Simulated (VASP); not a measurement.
# PbSe2 (Fm-3m) in VASP: notebook

The runs below take PbSe2 through single point, with PBE.

Everything below comes from runs of VASP 6.6.1. Logs are shortened: lines on timing, memory, paths and dates and some standing lists are left out, and cuts for length are marked.

## (1) The cell of the first run

It takes space group Fm-3m (No. 225, cubic). Conventional cell: a = 7.073 Å, b = 7.073 Å, c = 7.073 Å, α = 90.00°, β = 90.00°, γ = 90.00°. Pb (site symmetry m-3m) has 8 Se at 3.06 Å within 4.0 Å. Within 4.0 Å of Se (site symmetry -43m) lie 4 Pb at 3.06 Å and 6 Se at 3.54 Å.

## (2) Single point, PBE

Contents of INCAR:

```
SYSTEM = PbSe2
ALGO = Normal
EDIFF = 1E-6
ENCUT = 500
GGA = PE
GGA_COMPAT = .FALSE.
ISIF = 2
ISMEAR = -1
LASPH = .TRUE.
LCHARG = .FALSE.
LREAL = .FALSE.
LWAVE = .FALSE.
NBANDS = 20
NELM = 120
PREC = Accurate
SIGMA = 0.02
```

Contents of KPOINTS:

```
k-points
0
G
  4 4 4
  0 0 0
```

Contents of POSCAR:

```
PbSe2
1.0
    0.0000000000      3.5363334653      3.5363334653
    3.5363334653      0.0000000000      3.5363334653
    3.5363334653      3.5363334653      0.0000000000
Pb Se
1 2
Direct
    0.0000000000      0.0000000000      0.0000000000
    0.2500000000      0.2500000000      0.2500000000
    0.7500000000      0.7500000000      0.7500000000
```

Potentials or basis: VASP PAW PBE potentials, release 64 (Pb_d, Se).

Command:

```sh
> cat potpaw_PBE.64/Pb_d/POTCAR potpaw_PBE.64/Se/POTCAR > POTCAR
> mpirun -np 1 vasp_std > vasp.out
```

OUTCAR:

```text
SYSTEM = PbSe2
   EDIFF = 1E-6
   ENCUT = 500
   GGA = PE
   ISIF = 2
   ISMEAR = -1
   LASPH = .TRUE.
   LREAL = .FALSE.
   NELM = 120
   PREC = Accurate

 ion  position               nearest neighbor table
   1  0.000  0.000  0.000-   3 3.06   3 3.06   3 3.06   2 3.06   2 3.06   2 3.06   3 3.06   2 3.06

   2  0.250  0.250  0.250-   1 3.06   1 3.06   1 3.06   1 3.06
   3  0.750  0.750  0.750-   1 3.06   1 3.06   1 3.06   1 3.06

  LATTYP: Found a face centered cubic cell.
 ALAT       =     7.0726669306

  Lattice vectors:

 A1 = (   0.0000000000,   3.5363334653,   3.5363334653)
 A2 = (   3.5363334653,   0.0000000000,   3.5363334653)
 A3 = (   3.5363334653,   3.5363334653,   0.0000000000)

Analysis of symmetry for initial positions (statically):
=====================================================================
 Subroutine PRICEL returns:
 Original cell was already a primitive cell.

 Routine SETGRP: Setting up the symmetry group for a
 face centered cubic supercell.

 Subroutine GETGRP returns: Found 48 space group operations
 (whereof 48 operations were pure point group operations)
 out of a pool of 48 trial point group operations.

The static configuration has the point symmetry O_h .

Analysis of symmetry for dynamics (positions and initial velocities):
=====================================================================
 Subroutine PRICEL returns:
 Original cell was already a primitive cell.

 Routine SETGRP: Setting up the symmetry group for a
 face centered cubic supercell.

 Subroutine GETGRP returns: Found 48 space group operations
 (whereof 48 operations were pure point group operations)
 out of a pool of 48 trial point group operations.

The dynamic configuration has the point symmetry O_h .

 Subroutine INISYM returns: Found 48 space group operations
 (whereof 48 operations are pure point group operations),
 and found     1 'primitive' translations

----------------------------------------------------------------------------------------

                                     Primitive cell

  volume of cell :      88.4483

  direct lattice vectors                    reciprocal lattice vectors
     0.000000000  3.536333465  3.536333465    -0.141389381  0.141389381  0.141389381
     3.536333465  0.000000000  3.536333465     0.141389381 -0.141389381  0.141389381
     3.536333465  3.536333465  0.000000000     0.141389381  0.141389381 -0.141389381

  length of vectors
     5.001130748  5.001130748  5.001130748     0.244893592  0.244893592  0.244893592

  position of ions in fractional coordinates (direct lattice)
     0.000000000  0.000000000  0.000000000
     0.250000000  0.250000000  0.250000000
     0.750000000  0.750000000  0.750000000

  ion indices of the primitive-cell ions
   primitive index   ion index
                 1           1
                 2           2
                 3           3

----------------------------------------------------------------------------------------

 KPOINTS: k-points

Automatic generation of k-mesh.
 Grid dimensions read from file:
 generate k-points for:    4    4    4

 Generating k-lattice:

  Cartesian coordinates                     Fractional coordinates (reciprocal lattice)
    -0.035347345  0.035347345  0.035347345     0.250000000  0.000000000  0.000000000
     0.035347345 -0.035347345  0.035347345     0.000000000  0.250000000  0.000000000
     0.035347345  0.035347345 -0.035347345     0.000000000  0.000000000  0.250000000

  Length of vectors
     0.061223398  0.061223398  0.061223398

  Shift w.r.t. Gamma in fractional coordinates (k-lattice)
     0.000000000  0.000000000  0.000000000

 Subroutine IBZKPT returns following result:
 ===========================================

 Found      8 irreducible k-points:

 Following reciprocal coordinates:
            Coordinates               Weight
  0.000000  0.000000  0.000000      1.000000
  0.250000  0.000000  0.000000      8.000000
  0.500000  0.000000  0.000000      4.000000
  0.250000  0.250000  0.000000      6.000000
  0.500000  0.250000  0.000000     24.000000
 -0.250000  0.250000  0.000000     12.000000
  0.500000  0.500000  0.000000      3.000000
 -0.250000  0.500000  0.250000      6.000000
   k-points           NKPTS =      8   k-points in BZ     NKDIM =      8   number of bands    NBANDS=     20
   number of dos      NEDOS =    301   number of ions     NIONS =      3
   total plane-waves  NPLWV =  46656
   dimension x,y,z NGX =    36 NGY =   36 NGZ =   36
   dimension x,y,z NGXF=    72 NGYF=   72 NGZF=   72
   ions per type =               1   2
   NGX,Y,Z   is equivalent  to a cutoff of  11.97, 11.97, 11.97 a.u.
   NGXF,Y,Z  is equivalent  to a cutoff of  23.93, 23.93, 23.93 a.u.
 SYSTEM =  PbSe2
   PREC   = accura    normal or accurate (medium, high low for compatibility)
   ISTART =      0    job   : 0-new  1-cont  2-samecut
   ICHARG =      2    charge: 1-file 2-atom 10-const
   ISPIN  =      1    spin polarized calculation?
   LNONCOLLINEAR =      F non collinear calculations
   LSORBIT =      F    spin-orbit coupling
   LASPH  =      T    aspherical Exc in radial PAW
   ENCUT  =  500.0 eV  36.75 Ry    6.06 a.u.   9.12  9.12  9.12*2*pi/ulx,y,z
   NELM   =    120;   NELMIN=  2; NELMDL= -5     # of ELM steps
   EDIFF  = 0.1E-05   stopping-criterion for ELM
   LREAL  =      F    real-space projection
   EDIFFG = 0.1E-04   stopping-criterion for IOM
   NSW    =      0    number of steps for IOM
   IBRION =     -1    ionic relax: 0-MD 1-quasi-New 2-CG
   NFREE  =      0    steps in history (QN), initial steepest desc. (CG)
   ISIF   =      2    stress and relaxation
   ISYM   =      2    0-nonsym 1-usesym 2-fastsym
   POTIM  = 0.5000    time-step for ionic-motion
   TEBEG  =    0.0;   TEEND  =   0.0 temperature during run
   PSTRESS=    0.0 pullay stress
   NELECT =      26.0000    total number of electrons
   NUPDOWN=      -1.0000    fix difference up-down
   EMIN   =  10.00;   EMAX   =-10.00  energy-range for DOS
   EFERMI =   0.00;   METHOD = LEGACY
   ISMEAR =    -1;   SIGMA  =   0.02  broadening in eV -4-tet -1-fermi 0-gaus
   EFERMI_NEDOS =   21; number of points for ismear=-14 and -15
   IALGO  =     38    algorithm
   IMIX   =      4    mixing-type and parameters
     AMIX     =   0.40;   BMIX     =  1.00
     AMIX_MAG =   1.60;   BMIX_MAG =  1.00
  volume/ion in A,a.u.               =      29.48       198.96
  Fermi-wavevector in a.u.,A,eV,Ry     =   1.088519  2.057003 16.121188  1.184874
  Thomas-Fermi vector in A             =   2.224702
   LORBIT       =      0    0 simple, 1 ext, 2 COOP (PROOUT), +10 PAW based schemes
   GGA     = PE    functional components
   LHFCALC =     F    Hartree Fock is set to
   AEXX    =    0.0000 exact exchange contribution
   IVDW    =     0    specifies the selected vdW correction
   LEPSILON=     F    determine dielectric tensor
   LRPA    =     F    only Hartree local field effects (RPA)
 non-spin polarized calculation
  energy-cutoff  :      500.00
  volume of cell :       88.45
 maximum number of plane-waves:      2272
   NGX = 19   NGY = 19   NGZ = 19

 number of electron      26.0000003 magnetization

 Free energy of the ion-electron system (eV)
  ---------------------------------------------------
  ext. energy  EPLUGINS =         0.00000000
  ---------------------------------------------------
  free energy    TOTEN  =       -10.19071269 eV

  energy without entropy =      -10.17565059  energy(sigma->0) =      -10.18318164

 E-fermi :   3.1964     XC(G=0):  -9.0830

 val. band max:        3.1840297109   @ k =  -0.2500   0.2500   0.0000
 cond. band min:       3.2057186940   @ k =   0.5000   0.2500   0.0000
 fundamental gap:      0.0216889831
 Fermi energy:         3.1963814126

 k-point     1 :       0.0000    0.0000    0.0000
  band No.  band energies     occupation
      1     -12.9220      2.00000
      2     -12.9220      2.00000
      3     -12.9220      2.00000
      4     -12.8812      2.00000
      5     -12.8812      2.00000
      6     -10.0854      2.00000
[... 12 lines left out ...]
     19       9.9434      0.00000
     20       9.9434      0.00000

 k-point     2 :       0.2500    0.0000    0.0000
  band No.  band energies     occupation
      1     -12.9415      2.00000
      2     -12.9172      2.00000
      3     -12.9172      2.00000
      4     -12.8809      2.00000
      5     -12.8809      2.00000
      6      -9.7365      2.00000
[... 12 lines left out ...]
     19      11.0360      0.00000
     20      11.3344      0.00000

 k-point     3 :       0.5000    0.0000    0.0000
  band No.  band energies     occupation
      1     -12.9631      2.00000
      2     -12.9133      2.00000
      3     -12.9133      2.00000
      4     -12.8796      2.00000
      5     -12.8796      2.00000
      6      -8.8821      2.00000
[... 12 lines left out ...]
     19      11.6271      0.00000
     20      11.6271      0.00000

 k-point     4 :       0.2500    0.2500    0.0000
  band No.  band energies     occupation
      1     -12.9524      2.00000
      2     -12.9123      2.00000
      3     -12.9123      2.00000
      4     -12.8840      2.00000
      5     -12.8786      2.00000
      6      -9.6504      2.00000
[... 12 lines left out ...]
     19      11.2542      0.00000
     20      11.9143      0.00000

 k-point     5 :       0.5000    0.2500    0.0000
  band No.  band energies     occupation
      1     -12.9604      2.00000
      2     -12.9209      2.00000
      3     -12.9075      2.00000
      4     -12.8838      2.00000
      5     -12.8782      2.00000
      6      -9.0393      2.00000
[... 12 lines left out ...]
     19      11.8396      0.00000
     20      12.6156      0.00000

 k-point     6 :      -0.2500    0.2500    0.0000
  band No.  band energies     occupation
      1     -12.9445      2.00000
      2     -12.9302      2.00000
      3     -12.9117      2.00000
      4     -12.8812      2.00000
      5     -12.8806      2.00000
      6      -9.2266      2.00000
[... 12 lines left out ...]
     19      12.0491      0.00000
     20      12.5776      0.00000

 k-point     7 :       0.5000    0.5000    0.0000
  band No.  band energies     occupation
      1     -12.9832      2.00000
      2     -12.9025      2.00000
      3     -12.9025      2.00000
      4     -12.8869      2.00000
      5     -12.8760      2.00000
      6      -9.0496      2.00000
[... 12 lines left out ...]
     19      11.1122      0.00000
     20      12.0045      0.00000

 k-point     8 :      -0.2500    0.5000    0.2500
  band No.  band energies     occupation
      1     -12.9446      2.00000
      2     -12.9446      2.00000
      3     -12.9024      2.00000
      4     -12.8841      2.00000
      5     -12.8786      2.00000
      6      -8.6730      2.00000
[... 12 lines left out ...]
     19      12.3851      0.00000
     20      12.3851      0.00000

------------------------ aborting loop because EDIFF is reached ----------------------------------------

  FORCE on cell =-STRESS in cart. coord.  units (eV):
  Direction    XX          YY          ZZ          XY          YZ          ZX
  --------------------------------------------------------------------------------------
  -------------------------------------------------------------------------------------
  Total        0.7040614      0.7040614      0.7040614      0.0000000     -0.0000000     -0.0000000
  in kB       12.7535616     12.7535616     12.7535616      0.0000000     -0.0000000     -0.0000000
  external PRESSURE =      12.7535616 kB  Pullay stress =       0.0000000 kB

 VOLUME and BASIS-vectors are now :
 -----------------------------------------------------------------------------
  energy-cutoff  :      500.00
  volume of cell :       88.45
      direct lattice vectors                 reciprocal lattice vectors
     0.000000000  3.536333465  3.536333465    -0.141389381  0.141389381  0.141389381
     3.536333465  0.000000000  3.536333465     0.141389381 -0.141389381  0.141389381
     3.536333465  3.536333465  0.000000000     0.141389381  0.141389381 -0.141389381

 POSITION                                       TOTAL-FORCE (eV/Angst)
 -----------------------------------------------------------------------------------
      0.00000      0.00000      0.00000        -0.000000     -0.000000     -0.000000
      1.76817      1.76817      1.76817         0.000000      0.000000      0.000000
      5.30450      5.30450      5.30450        -0.000000     -0.000000     -0.000000
 -----------------------------------------------------------------------------------
    total drift:                               -0.000000      0.000000      0.000000

  FREE ENERGIE OF THE ION-ELECTRON SYSTEM (eV)
  ---------------------------------------------------
  free  energy   TOTEN  =       -10.1907126926 eV

  energy  without entropy=      -10.1756505879  energy(sigma->0) =      -10.18318164
```

It took 18 s on 1 thread of Intel Xeon 8481C, shared host; peak memory 0.2 GiB.

Results:

```yaml
Free_energy: -10.1907 eV
Pressure: 1.3 GPa
Band_gap_on_the_k_mesh: zero (bands 13 and 14 overlap by 1.47 eV)
```

Levels at points of the mesh, in eV from the Fermi level:
| k point | band 11 | band 12 | band 13 | band 14 | band 15 | band 16 |
| --- | --- | --- | --- | --- | --- | --- |
| (0.00, 0.00, 0.00) | -2.07 | -0.90 | -0.90 | -0.90 | 2.57 | 2.57 |
| (0.50, 0.00, 0.00) | -2.33 | -1.38 | -1.38 | 0.61 | 4.44 | 4.44 |
| (0.50, 0.50, 0.00) | -1.22 | 0.45 | 0.45 | 0.76 | 2.94 | 5.69 |

Caveat: the k points lie up to 0.38 Å⁻¹ apart, too coarse for converged energies and pressures of a metal; the structure was generated, so it needn't be the stable form of PbSe2; spin-orbit coupling is left out, which moves the levels of the heavy elements.

## (3) Single point, PBE

Contents of INCAR:

```
SYSTEM = PbSe2
  ALGO = Normal
  EDIFF = 1E-6
  ENCUT = 500
  GGA = PE
  GGA_COMPAT = .False.
  ISIF = 2
  ISMEAR = -1
  LASPH = .True.
  LCHARG = .False.
  LREAL = .False.
  LWAVE = .False.
  NBANDS = 20
  NELM = 120
  PREC = Accurate
  SIGMA = 0.02
```

Contents of KPOINTS:

```
k-points
0
Gamma
  5 5 5
  0 0 0
```

POSCAR is that of step 2.

Potentials or basis: VASP PAW PBE potentials, release 64 (Pb_d, Se).

Command:

```sh
> cat potpaw_PBE.64/Pb_d/POTCAR potpaw_PBE.64/Se/POTCAR > POTCAR
> mpirun -np 1 vasp_std > vasp.out
```

Run time: 20 s. Hardware: 1 thread of Intel Xeon 8481C, shared host; peak memory 0.21 GiB.

It converged, with:

| Quantity | Value |
| --- | --- |
| Free energy | -10.2226 eV |
| Pressure | 1.0 GPa |

Levels at points of the mesh, in eV from the Fermi level:
```
           k point  band 11  band 12  band 13  band 14  band 15  band 16
(0.00, 0.00, 0.00)    -2.14    -0.98    -0.98    -0.98     2.49     2.49
```

Caveat: this odd mesh misses L, so gap, dielectric constants and Born charges aren't listed; the structure was generated, so it needn't be the stable form of PbSe2; spin-orbit coupling is left out, which moves the levels of the heavy elements.

The gap in the log of VASP goes by the Fermi energy; the results here count the filled bands.